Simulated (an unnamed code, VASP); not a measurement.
## BN in VASP and in the unnamed code

File INCAR:

```
PREC = Accurate
ENCUT = 600
EDIFF = 1E-6
ISMEAR = 0
SIGMA = 0.05
LREAL = F
LASPH = T
NELM = 120
ALGO = Normal
ISIF = 2
LWAVE = F
LCHARG = F
GGA = PE
NBANDS = 26
GGA_COMPAT = F
```

The input KPOINTS:

```
regular mesh
0
Gamma
  6 6 10
```

The input POSCAR:

```
BN
1.0
    4.4226829661      0.0000000000     -0.0773969519
    0.0000000000      4.4226829661      0.0000000000
   -0.0446108864      0.0000000000      2.8296047952
B N
4 4
Direct
    0.1742811368      0.8257188632      0.5000000000
    0.3257188632      0.3257188632      0.0000000000
    0.6742811368      0.6742811368      0.0000000000
    0.8257188632      0.1742811368      0.5000000000
    0.8126115048      0.8126115048      0.5000000000
    0.3126115048      0.6873884952      0.0000000000
    0.6873884952      0.3126115048      0.0000000000
    0.1873884952      0.1873884952      0.5000000000
```

Input for the unnamed code:

```yaml
crystal:
  lattice:
    - [4.4226829661, 0.0, -0.0773969519]
    - [0.0, 4.4226829661, 0.0]
    - [-0.0446108864, 0.0, 2.8296047952]
  atoms:
    - { symbol: B, position: [0.1742811368, 0.8257188632, 0.5] }
    - { symbol: B, position: [0.3257188632, 0.3257188632, 0.0] }
    - { symbol: B, position: [0.6742811368, 0.6742811368, 0.0] }
    - { symbol: B, position: [0.8257188632, 0.1742811368, 0.5] }
    - { symbol: "N", position: [0.8126115048, 0.8126115048, 0.5] }
    - { symbol: "N", position: [0.3126115048, 0.6873884952, 0.0] }
    - { symbol: "N", position: [0.6873884952, 0.3126115048, 0.0] }
    - { symbol: "N", position: [0.1873884952, 0.1873884952, 0.5] }
basis:
  ecutwfc: 520.0
kpoints:
  mp_grid: { grid: [6, 6, 10] }
hamiltonian:
  xc: pbe
  pseudopotentials: { kind: paw, paw: { folder: soft_1 } }
scf:
  occupations: { method: gaussian, width: 0.05 }
output:
  forces: true
  stress: true
  eigenvalues: true
```

Change from the starting cell: engineering shear strain xz -0.0350, normal strain along z +0.1100.

Alike in both runs: task single point; functional PBE; k mesh 6 × 6 × 10; occupations gaussian, width 0.05 eV; no spin polarisation.

|  | VASP | unnamed code |
| --- | --- | --- |
| version | VASP 6.6.1 | unnamed code |
| potentials or method | VASP PAW PBE potentials, release 64 (B, N) | scalar-relativistic, plane waves, PAW |
| plane-wave cutoff (eV) | 600 | 520 |
| valence electrons in the cell | 32 | 32 |

VASP gave:

```
gap on the k mesh at the Fermi level (eV)                     : 4.11
least direct gap on the mesh (eV)                             : 4.11
pressure (GPa)                                                : -29.3
traceless stress, the component that is largest in VASP (GPa) : -44.21
rms of the force components (eV/Å)                            : 0.162
```

What did the unnamed code give for the same quantities?

gap on the k mesh at the Fermi level (eV): 4.11; least direct gap on the mesh (eV): 4.11; pressure (GPa): -29.2; traceless stress, the component that is largest in VASP (GPa): -43.99; rms of the force components (eV/Å): 0.159.

Atom by atom the forces differ by 0.013 eV/Å (rms over components). Both programs put the cell under strong tension, so it lies far from rest at this level. With one functional, cell and mesh, what is left measures potentials, basis and numerics.

Time and hardware:

- unnamed code: 15 s of wall time on 2 threads of an Arm Neoverse N1, started by `dft run input.yaml --threads 2 --pin off --max-ram 4096MiB --backend cpu --events-out ev --progress --plain --runs-dir out`.

Each run was timed once on a host shared with other jobs, which can slow it. A run may also have computed things that aren't shown. The unnamed code was a development build.
